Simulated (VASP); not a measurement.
# ScBiSb: single point with PBE

The system is ScBiSb.

```
Sc Bi Sb
1.0
     4.01096    0.02877   -0.01484
     0.02877    4.16066   -0.04091
    -0.03293   -0.09077    8.90446
Sc Bi Sb
2 2 2
Direct
  0.27228 0.29032 0.31088
  0.76814 0.71871 0.70449
  0.76623 0.26915 0.00857
  0.25993 0.78265 0.99571
  0.24299 0.19958 0.61271
  0.78593 0.79865 0.38796
```

| Quantity | Value |
| --- | --- |
| Program | VASP 6.6.1 |
| Task | single point |
| Functional | PBE |
| Potentials or basis | VASP PAW PBE potentials, release 64 (Sc_sv, Bi_d, Sb) |
| Cutoff | 400 eV |
| k mesh | 4 × 4 × 2 |
| Occupations | gaussian, width 0.1 eV |
| Spin | no spin polarisation |

```
Pressure               : 10.0 GPa
Largest force          : 1.740 eV/Å
Band gap on the k mesh : zero (bands 31 and 32 overlap by 1.03 eV)
```

Forces in eV/Å, atoms in the order of the input:
```
Sc   0.193  0.054 -1.728
Sc  -0.332 -0.035  0.952
Bi  -0.233  0.276  0.118
Bi   0.279 -0.382 -0.022
Sb   0.265 -0.059  1.305
Sb  -0.171  0.146 -0.625
```

Stress tensor (GPa, compression positive):
```
11.19 -1.41 -0.84
-1.41 12.57 -1.61
-0.84 -1.61  6.38
```

Levels at points of the mesh, in eV from the Fermi level:
| k point | band 29 | band 30 | band 31 | band 32 | band 33 | band 34 |
| --- | --- | --- | --- | --- | --- | --- |
| (0.00, 0.00, 0.00) | -0.25 | -0.19 | 0.13 | 1.49 | 1.65 | 1.67 |
| (0.50, 0.00, 0.00) | -0.72 | -0.52 | -0.31 | -0.10 | 0.29 | 0.31 |
| (0.00, 0.50, 0.00) | -0.68 | -0.45 | -0.20 | 0.03 | 0.57 | 0.66 |
| (0.50, 0.50, 0.00) | -1.82 | -1.74 | -0.14 | -0.03 | 1.58 | 1.66 |
| (0.00, 0.00, 0.50) | -1.08 | -0.55 | 0.61 | 1.30 | 1.63 | 1.70 |
| (0.50, 0.00, 0.50) | -0.81 | -0.67 | -0.18 | -0.06 | 0.97 | 1.08 |
| (0.00, 0.50, 0.50) | -0.44 | -0.31 | 0.15 | 0.25 | 1.07 | 1.19 |
| (0.50, 0.50, 0.50) | -1.74 | -1.38 | -0.69 | -0.42 | 1.73 | 1.76 |

Run time: 77 s on 1 thread of Intel Xeon 8481C (shared host), peak memory 0.24 GiB.

Caveat: the k points lie up to 0.39 Å⁻¹ apart, too coarse for converged energies and pressures of a metal; spin-orbit coupling is left out, which moves the levels of the heavy elements; forces of over 1 eV/Å act on the atoms, so gaps and moduli don't describe the material at rest.
